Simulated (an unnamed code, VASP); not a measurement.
# BiB2Sb: VASP beside the unnamed code

```xyz
4
Lattice="3.8877 0.0000 0.0000 0.0000 3.8877 0.0000 0.0000 0.0000 5.4961" Properties=species:S:1:pos:R:3 pbc="T T T"
Sb    0.0000    0.0000    0.0000
B     0.0000    1.9438    4.1879
B     1.9438    0.0000    1.3082
Bi    1.9438    1.9438    2.7481
```

Alike in both runs: task single point; functional PBE; k mesh 6 × 6 × 4; no spin polarisation.

|  | VASP | unnamed code |
| --- | --- | --- |
| version | VASP 6.6.1 | unnamed code |
| potentials or method | VASP PAW PBE potentials, release 64 (Sb, B, Bi_d) | plane waves, PAW |
| plane-wave cutoff (eV) | 520 | 420 |
| occupations | gaussian, width 0.01 eV | fixed |
| valence electrons in the cell | 26 | 36 |

|  | VASP | unnamed code | unnamed code less VASP |
| --- | --- | --- | --- |
| gap on the k mesh at the Fermi level (eV) | 0.40 | 0.41 | +0.009 |
| pressure (GPa) | -4.3 | -4.4 | -0.11 |
| rms of the force components (eV/Å) | 0.011 | 0.001 | -0.0102 |

VASP's potentials hold 26 valence electrons a cell and the unnamed code's 36, so a difference there can come from the potentials and not from the codes.

Neither program's run includes spin-orbit coupling.

Run times:

|  | VASP | unnamed code |
| --- | --- | --- |
| wall time | not given | 2.9 s |
| run on | 1 core | 2 threads |
| processor | AMD EPYC 7R13 (Zen 3) | Arm Neoverse V1 |
| launch command | `mpirun -np 1 vasp_std > vasp.out` | `dft run input.yaml --threads 2 --pin off --max-ram 2764MiB --backend cpu --events-out ev --progress --plain --runs-dir out` |

Each time is that of a single run on a shared host, so it is rough. A run may also have computed things that aren't shown. The unnamed code was a development build.
